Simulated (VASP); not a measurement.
# B3H12N (Cmcm) in VASP: electric field gradients with r2SCAN

Aim: the electric field gradients of B3H12N with r2SCAN.

All numbers are computed with VASP 6.6.1; they aren't measurements. Logs are shortened: lines on timing, memory, paths and dates and some standing lists are left out, and cuts for length are marked.

## Step 1: The cell of the first run

Symmetry: Cmcm, No. 63, orthorhombic system. Conventional cell: a = 7.153 Å, b = 8.265 Å, c = 8.389 Å, α = 90.00°, β = 90.00°, γ = 90.00°. Within 1.6 Å of B (site symmetry m2m) lie 4 H at 1.21 to 1.46 Å. Within 1.6 Å of B (site symmetry m) lie 3 H at 1.21 to 1.27 Å. Within 1.6 Å of H (site symmetry 1) lie 1 B at 1.21 Å. Within 1.7 Å of H (site symmetry m) lie 2 B at 1.27 to 1.46 Å. H (site symmetry m) has 1 B at 1.21 Å within 1.6 Å. Within 1.4 Å of H (site symmetry m) lie 1 N at 1.03 Å. H (site symmetry m) has 1 N at 1.03 Å within 1.4 Å. N (site symmetry m2m) has 4 H at 1.03 Å within 1.4 Å.

## Step 2: Electric field gradients, r2SCAN

POSCAR reads:

```
B3H12N
1.0
    3.5765000000     -4.1324000000      0.0000000000
    3.5765000000      4.1324000000      0.0000000000
    0.0000000000      0.0000000000      8.3895000000
B H N
6 24 2
Direct
    0.1141299471      0.8858700529      0.7500000000
    0.8858700529      0.1141299471      0.2500000000
    0.2993047944      0.7006952056      0.6430388609
    0.7006952056      0.2993047944      0.1430388609
    0.7006952056      0.2993047944      0.3569611391
    0.2993047944      0.7006952056      0.8569611391
    0.2156431576      0.4979565425      0.5923503971
    0.7843568424      0.5020434575      0.0923503971
    0.4979565425      0.2156431576      0.4076496029
    0.5020434575      0.7843568424      0.9076496029
    0.7843568424      0.5020434575      0.4076496029
    0.2156431576      0.4979565425      0.9076496029
    0.5020434575      0.7843568424      0.5923503971
    0.4979565425      0.2156431576      0.0923503971
    0.1594252640      0.8405747360      0.5814494994
    0.8405747360      0.1594252640      0.0814494994
    0.8405747360      0.1594252640      0.4185505006
    0.1594252640      0.8405747360      0.9185505006
    0.8931824893      0.8219405883      0.7500000000
    0.1068175107      0.1780594117      0.2500000000
    0.8219405883      0.8931824893      0.2500000000
    0.1780594117      0.1068175107      0.7500000000
    0.8897898356      0.3453425036      0.7500000000
    0.1102101644      0.6546574964      0.2500000000
    0.3453425036      0.8897898356      0.2500000000
    0.6546574964      0.1102101644      0.7500000000
    0.6287990380      0.3712009620      0.6487772817
    0.3712009620      0.6287990380      0.1487772817
    0.3712009620      0.6287990380      0.3512227183
    0.6287990380      0.3712009620      0.8512227183
    0.6998354170      0.3001645830      0.7500000000
    0.3001645830      0.6998354170      0.2500000000
```

INCAR.step1 reads:

```
ALGO     = Normal         # electronic algorithm
EDIFF    = 1E-4           # SCF threshold, eV
ENCUT    = 520            # plane-wave cutoff, eV
GGA      = PE             # functional
ISMEAR   = -1             # smearing method
LASPH    = T              # aspherical terms in the spheres
LCHARG   = F              # write CHGCAR
LREAL    = Auto         
LWAVE    = T              # write WAVECAR
NBANDS   = 48             # bands
NELM     = 100            # most SCF steps
PREC     = Accurate       # precision mode
SIGMA    = 0.05           # smearing width, eV
```

INCAR.step2 reads:

```
ALGO     = Normal         # electronic algorithm
EDIFF    = 1E-8           # SCF threshold, eV
ENCUT    = 520            # plane-wave cutoff, eV
ISIF     = 2              # what is computed and relaxed
ISMEAR   = -1             # smearing method
ISTART   = 1            
LASPH    = T              # aspherical terms in the spheres
LCHARG   = F              # write CHGCAR
LEFG     = T            
LMIXTAU  = T            
LREAL    = Auto         
LWAVE    = F              # write WAVECAR
METAGGA  = R2SCAN         # meta-GGA
NBANDS   = 48             # bands
NELM     = 100            # most SCF steps
PREC     = Accurate       # precision mode
SIGMA    = 0.05           # smearing width, eV
```

KPOINTS reads:

```
k-points
0
Gamma
  6 6 4
```

Potentials or basis: VASP PAW PBE potentials, release 64 (B, H, N).

The run is started by

```
$ cat potpaw_PBE.64/B/POTCAR potpaw_PBE.64/H/POTCAR potpaw_PBE.64/N/POTCAR > POTCAR
$ cp INCAR.step1 INCAR
$ mpirun -np 1 vasp_std > vasp.out
$ cp INCAR.step2 INCAR
$ mpirun -np 1 vasp_std > vasp.out
```

OUTCAR:

```text
EDIFF = 1E-8
   ENCUT = 520
   ISIF = 2
   ISMEAR = -1
   ISTART = 1
   LASPH = T
   LREAL = Auto
   METAGGA = R2SCAN
   NELM = 100
   PREC = Accurate

 ion  position               nearest neighbor table
   1  0.114  0.886  0.750-  19 1.21  22 1.21  15 1.46  18 1.46   3 1.77   6 1.77
   2  0.886  0.114  0.250-  20 1.21  21 1.21  16 1.46  17 1.46   4 1.77   5 1.77
   3  0.299  0.701  0.643-   7 1.21  13 1.21  15 1.27   1 1.77   6 1.79
   4  0.701  0.299  0.143-   8 1.21  14 1.21  16 1.27   2 1.77   5 1.79
   5  0.701  0.299  0.357-   9 1.21  11 1.21  17 1.27   2 1.77   4 1.79
   6  0.299  0.701  0.857-  10 1.21  12 1.21  18 1.27   1 1.77   3 1.79
   7  0.216  0.498  0.592-   3 1.21
   8  0.784  0.502  0.092-   4 1.21
   9  0.498  0.216  0.408-   5 1.21
  10  0.502  0.784  0.908-   6 1.21
  11  0.784  0.502  0.408-   5 1.21
  12  0.216  0.498  0.908-   6 1.21
  13  0.502  0.784  0.592-   3 1.21
  14  0.498  0.216  0.092-   4 1.21
  15  0.159  0.841  0.581-   3 1.27   1 1.46
  16  0.841  0.159  0.081-   4 1.27   2 1.46
  17  0.841  0.159  0.419-   5 1.27   2 1.46
  18  0.159  0.841  0.919-   6 1.27   1 1.46
  19  0.893  0.822  0.750-   1 1.21
  20  0.107  0.178  0.250-   2 1.21
  21  0.822  0.893  0.250-   2 1.21
  22  0.178  0.107  0.750-   1 1.21
  23  0.890  0.345  0.750-  31 1.03
  24  0.110  0.655  0.250-  32 1.03
  25  0.345  0.890  0.250-  32 1.03
  26  0.655  0.110  0.750-  31 1.03
  27  0.629  0.371  0.649-  31 1.03
  28  0.371  0.629  0.149-  32 1.03
  29  0.371  0.629  0.351-  32 1.03
  30  0.629  0.371  0.851-  31 1.03
  31  0.700  0.300  0.750-  23 1.03  26 1.03  27 1.03  30 1.03
  32  0.300  0.700  0.250-  24 1.03  25 1.03  28 1.03  29 1.03

  LATTYP: Found a base centered orthorhombic cell.
 ALAT       =     7.1530000000
 B/A-ratio  =     1.1554312876
 C/A-ratio  =     1.1728645324

  Lattice vectors:

 A1 = (   3.5765000000,  -4.1324000000,   0.0000000000)
 A2 = (   3.5765000000,   4.1324000000,   0.0000000000)
 A3 = (   0.0000000000,   0.0000000000,   8.3895000000)

Analysis of symmetry for initial positions (statically):
=====================================================================
 Subroutine PRICEL returns:
 Original cell was already a primitive cell.

 Routine SETGRP: Setting up the symmetry group for a
 base centered orthorhombic supercell.

 Subroutine GETGRP returns: Found  8 space group operations
 (whereof  4 operations were pure point group operations)
 out of a pool of  8 trial point group operations.

The static configuration has the point symmetry C_2h.
 The point group associated with its full space group is D_2h.

Analysis of symmetry for dynamics (positions and initial velocities):
=====================================================================
 Subroutine PRICEL returns:
 Original cell was already a primitive cell.

 Routine SETGRP: Setting up the symmetry group for a
 base centered orthorhombic supercell.

 Subroutine GETGRP returns: Found  8 space group operations
 (whereof  4 operations were pure point group operations)
 out of a pool of  8 trial point group operations.

The dynamic configuration has the point symmetry C_2h.
 The point group associated with its full space group is D_2h.

 Subroutine INISYM returns: Found  8 space group operations
 (whereof  4 operations are pure point group operations),
 and found     1 'primitive' translations

----------------------------------------------------------------------------------------

                                     Primitive cell

  volume of cell :     247.9857

  direct lattice vectors                    reciprocal lattice vectors
     3.576500000 -4.132400000  0.000000000     0.139801482 -0.120995063  0.000000000
     3.576500000  4.132400000  0.000000000     0.139801482  0.120995063  0.000000000
     0.000000000  0.000000000  8.389500000     0.000000000  0.000000000  0.119196615

  length of vectors
     5.465169898  5.465169898  8.389500000     0.184889858  0.184889858  0.119196615

  position of ions in fractional coordinates (direct lattice)
     0.114129947  0.885870053  0.750000000
     0.885870053  0.114129947  0.250000000
     0.299304794  0.700695206  0.643038861
     0.700695206  0.299304794  0.143038861
[... 149 lines left out ...]
   EFERMI =   0.00;   METHOD = LEGACY
   ISMEAR =    -1;   SIGMA  =   0.05  broadening in eV -4-tet -1-fermi 0-gaus
   EFERMI_NEDOS =   21; number of points for ismear=-14 and -15
   IALGO  =     38    algorithm
   IMIX   =      4    mixing-type and parameters
     AMIX     =   0.40;   BMIX     =  1.00
     AMIX_MAG =   1.60;   BMIX_MAG =  1.00
  volume/ion in A,a.u.               =       7.75        52.30
  Fermi-wavevector in a.u.,A,eV,Ry     =   0.972599  1.837945 12.870410  0.945948
  Thomas-Fermi vector in A             =   2.102910
   LORBIT       =      0    0 simple, 1 ext, 2 COOP (PROOUT), +10 PAW based schemes
   METAGGA = R2SCAN    functional components
   LHFCALC =     F    Hartree Fock is set to
   AEXX    =    0.0000 exact exchange contribution
   IVDW    =     0    specifies the selected vdW correction
   LEPSILON=     F    determine dielectric tensor
   LRPA    =     F    only Hartree local field effects (RPA)
 non-spin polarized calculation
  energy-cutoff  :      520.00
  volume of cell :      247.99
 maximum number of plane-waves:      6712
 NGX is ok and might be reduce to    42
   NGX = 21   NGY = 21   NGZ = 31

 number of electron      52.0000004 magnetization

 Free energy of the ion-electron system (eV)
  ---------------------------------------------------
  ext. energy  EPLUGINS =         0.00000000
  ---------------------------------------------------
  free energy    TOTEN  =      -150.27551997 eV

  energy without entropy =     -150.27551997  energy(sigma->0) =     -150.27551997

 E-fermi :  -1.6131     XC(G=0):  -8.1254

 val. band max:       -2.7635218207   @ k =   0.5000   0.5000   0.0000
 cond. band min:       3.1315194057   @ k =   0.5000   0.5000   0.5000
 fundamental gap:      5.8950412263
 Fermi energy:        -1.6130769015

 k-point     1 :       0.0000    0.0000    0.0000
  band No.  band energies     occupation
      1     -21.9258      2.00000
      2     -21.9171      2.00000
      3     -12.6290      2.00000
      4     -12.4542      2.00000
      5     -10.9077      2.00000
      6     -10.5859      2.00000
[... 973 lines left out ...]
     37       6.3889      0.00000
     38       6.7743      0.00000

 [... further k-points ...]

 [bands above 38 left out]

------------------------ aborting loop because EDIFF is reached ----------------------------------------

  FORCE on cell =-STRESS in cart. coord.  units (eV):
  Direction    XX          YY          ZZ          XY          YZ          ZX
  --------------------------------------------------------------------------------------
  -------------------------------------------------------------------------------------
  Total       -3.1261060     -1.5936348     -1.6925952      0.0000000      0.0000000      0.0000000
  in kB      -20.1970355    -10.2960995    -10.9354594      0.0000000      0.0000000      0.0000000
  external PRESSURE =     -13.8095315 kB  Pullay stress =       0.0000000 kB

 VOLUME and BASIS-vectors are now :
 -----------------------------------------------------------------------------
  energy-cutoff  :      520.00
  volume of cell :      247.99
      direct lattice vectors                 reciprocal lattice vectors
     3.576500000 -4.132400000  0.000000000     0.139801482 -0.120995063  0.000000000
     3.576500000  4.132400000  0.000000000     0.139801482  0.120995063  0.000000000
     0.000000000  0.000000000  8.389500000     0.000000000  0.000000000  0.119196615

 POSITION                                       TOTAL-FORCE (eV/Angst)
 -----------------------------------------------------------------------------------
      3.57650      3.18914      6.29213        -0.000000      0.193274      0.000000
      3.57650     -3.18914      2.09737        -0.000000     -0.193274      0.000000
      3.57650      1.65871      5.39477        -0.000000     -0.029134     -0.124835
      3.57650     -1.65871      1.20002        -0.000000      0.029134     -0.124835
      3.57650     -1.65871      2.99473        -0.000000      0.029134      0.124835
      3.57650      1.65871      7.18948        -0.000000     -0.029134      0.124835
[... 24 lines left out ...]
      3.57650     -1.65160      6.29213        -0.000000      0.023422      0.000000
      3.57650      1.65160      2.09737        -0.000000     -0.023422      0.000000
 -----------------------------------------------------------------------------------
    total drift:                                0.000000     -0.000000      0.000000

  FREE ENERGIE OF THE ION-ELECTRON SYSTEM (eV)
  ---------------------------------------------------
  free  energy   TOTEN  =      -150.2755199727 eV

  energy  without entropy=     -150.2755199726  energy(sigma->0) =     -150.27551997

 Electric field gradients (V/A^2)
---------------------------------------------------------------------
 ion       V_xx      V_yy      V_zz      V_xy      V_xz      V_yz
---------------------------------------------------------------------
   1     -19.950    -5.624    25.573     0.000     0.000    -0.000
   2     -19.950    -5.624    25.573    -0.000     0.000     0.000
   3      -9.332     9.126     0.205     0.000     0.000    -4.835
   4      -9.332     9.126     0.205    -0.000    -0.000     4.835
   5      -9.332     9.126     0.205     0.000     0.000    -4.835
   6      -9.332     9.126     0.205    -0.000    -0.000     4.835
[... 24 lines left out ...]
  31       2.427    -0.767    -1.660    -0.000    -0.000     0.000
  32       2.427    -0.767    -1.660    -0.000     0.000     0.000
---------------------------------------------------------------------

 Electric field gradients after diagonalization (V/A^2)
 (convention: |V_zz| > |V_xx| > |V_yy|)
----------------------------------------------------------------------
 ion       V_xx      V_yy      V_zz     asymmetry (V_yy - V_xx)/ V_zz
----------------------------------------------------------------------
   1     -19.950    -5.624    25.573       0.560
   2     -19.950    -5.624    25.573       0.560
   3      -9.332    -1.913    11.244       0.660
   4      -9.332    -1.913    11.244       0.660
   5      -9.332    -1.913    11.244       0.660
   6      -9.332    -1.913    11.244       0.660
[... 24 lines left out ...]
  31      -1.660    -0.767     2.427       0.368
  32      -1.660    -0.767     2.427       0.368
----------------------------------------------------------------------

           NMR quadrupolar parameters

 Cq : quadrupolar parameter    Cq=e*Q*V_zz/h
 eta: asymmetry parameters     (V_yy - V_xx)/ V_zz
 Q  : nuclear electric quadrupole moment in mb (millibarn)
----------------------------------------------------------------------
 ion       Cq(MHz)       eta       Q (mb)
----------------------------------------------------------------------
   1       0.062       0.560       1.000
   2       0.062       0.560       1.000
   3       0.027       0.660       1.000
   4       0.027       0.660       1.000
   5       0.027       0.660       1.000
   6       0.027       0.660       1.000
[... 24 lines left out ...]
  31       0.006       0.368       1.000
  32       0.006       0.368       1.000
----------------------------------------------------------------------
```

Wall time 35 min (1 thread of AMD EPYC 7R13 (Zen 3), shared host); peak memory 0.5 GiB.

Results:

```yaml
Free_energy: -150.2755 eV
Pressure: -1.4 GPa
Largest_force: 0.276 eV/Å
Band_gap_on_the_k_mesh: 5.89 eV, indirect (least direct gap 6.05 eV)
```

Forces on the atoms (eV/Å):
```
B    0.000  0.193  0.000
B    0.000 -0.193  0.000
B    0.000 -0.029 -0.125
B    0.000  0.029 -0.125
B    0.000  0.029  0.125
B    0.000 -0.029  0.125
H    0.076  0.033  0.031
H   -0.076 -0.033  0.031
H    0.076 -0.033 -0.031
H   -0.076  0.033 -0.031
H   -0.076 -0.033 -0.031
H    0.076  0.033 -0.031
H   -0.076  0.033  0.031
H    0.076 -0.033  0.031
H    0.000 -0.070  0.021
H    0.000  0.070  0.021
H    0.000  0.070 -0.021
H    0.000 -0.070 -0.021
H    0.084 -0.072  0.000
H   -0.084  0.072  0.000
H    0.084  0.072  0.000
H   -0.084 -0.072  0.000
H   -0.212  0.150  0.000
H    0.212 -0.150  0.000
H   -0.212 -0.150  0.000
H    0.212  0.150  0.000
H    0.000 -0.144  0.235
H    0.000  0.144  0.235
H    0.000  0.144 -0.235
H    0.000 -0.144 -0.235
N    0.000  0.023  0.000
N    0.000 -0.023  0.000
```

Stress tensor (GPa, compression positive):
```
-2.02  0.00  0.00
 0.00 -1.03  0.00
 0.00  0.00 -1.09
```

Electric field gradients, principal values (V/Å²):
```
atom    least   middle  greatest (by size)
 1 B   -5.624  -19.950              25.573
 2 B   -5.624  -19.950              25.573
 3 B   -1.913   -9.332              11.244
 4 B   -1.913   -9.332              11.244
 5 B   -1.913   -9.332              11.244
 6 B   -1.913   -9.332              11.244
 7 H   -8.682   -9.671              18.353
 8 H   -8.682   -9.671              18.353
 9 H   -8.682   -9.671              18.353
10 H   -8.682   -9.671              18.353
11 H   -8.682   -9.671              18.353
12 H   -8.682   -9.671              18.353
13 H   -8.682   -9.671              18.353
14 H   -8.682   -9.671              18.353
15 H   -1.471  -10.979              12.451
16 H   -1.471  -10.979              12.451
17 H   -1.471  -10.979              12.451
18 H   -1.471  -10.979              12.451
19 H   -9.123   -9.428              18.551
20 H   -9.123   -9.428              18.551
21 H   -9.123   -9.428              18.551
22 H   -9.123   -9.428              18.551
23 H  -14.999  -15.109              30.109
24 H  -14.999  -15.109              30.109
25 H  -14.999  -15.109              30.109
26 H  -14.999  -15.109              30.109
27 H  -14.790  -15.061              29.851
28 H  -14.790  -15.061              29.851
29 H  -14.790  -15.061              29.851
30 H  -14.790  -15.061              29.851
31 N   -0.767   -1.660               2.427
32 N   -0.767   -1.660               2.427
```

Caveat: without QUAD_EFG the Cq values of the log hold for a quadrupole moment of 1 mb, not for the nuclei; the PAW data sets were made with another functional, which shifts forces and pressure a little. A k mesh can miss the band edges.
